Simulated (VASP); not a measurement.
Input of a VASP 6.6.1 run:

INCAR

```
SYSTEM = In2Se3
ALGO = Normal
EDIFF = 1E-6
ENCUT = 500
GGA = PS
GGA_COMPAT = .FALSE.
ISIF = 2
ISMEAR = -1
LASPH = .TRUE.
LCHARG = .FALSE.
LREAL = .FALSE.
LWAVE = .FALSE.
NBANDS = 30
NELM = 120
PREC = Accurate
SIGMA = 0.05
```

File KPOINTS:

```
k-points
0
G
  8 8 3
  0 0 0
```

File POSCAR:

```
In2Se3
1.0
    4.0017367385      0.0000000000      0.0000000000
    1.9992520891      3.4668400859      0.0000000000
    0.0165489127      0.0285214143      9.9294052901
In Se
2 3
Direct
    0.6668480600      0.6658312300      0.1896293000
    0.3331519400      0.3341687700      0.8103707000
    0.6665612000      0.6688156900      0.6763452800
    0.3334388000      0.3311843100      0.3236547200
    0.0000000000      0.0000000000      0.0000000000
```

Potentials or basis: VASP PAW PBE potentials, release 64 (In_d, Se).

Run with:

```console
$ cat potpaw_PBE.64/In_d/POTCAR potpaw_PBE.64/Se/POTCAR > POTCAR
$ mpirun -np 1 vasp_std > vasp.out
```

Question: What does it give for the largest force?

Answer: 0.134 eV/Å.

Question: Estimate the band gap on the k mesh.

Answer: 0.16 eV (least direct gap 0.50 eV).

Forces on the atoms (eV/Å):
```
In  -0.002 -0.003 -0.069
In   0.002  0.003  0.069
Se  -0.001 -0.001  0.134
Se   0.001  0.001 -0.134
Se   0.000  0.000  0.000
```

Caveat: semilocal functionals underestimate gaps, and a narrow one can read as zero; the PAW data sets were made with another functional, which shifts forces and pressure a little; spin-orbit coupling is left out, which moves the levels of the heavy elements. A k mesh can miss the band edges.

Cost: the PBEsol single point behind this (5 atoms in its input) needed 11 min on one MPI rank of virtual AMD Turin. The host was shared with other jobs.
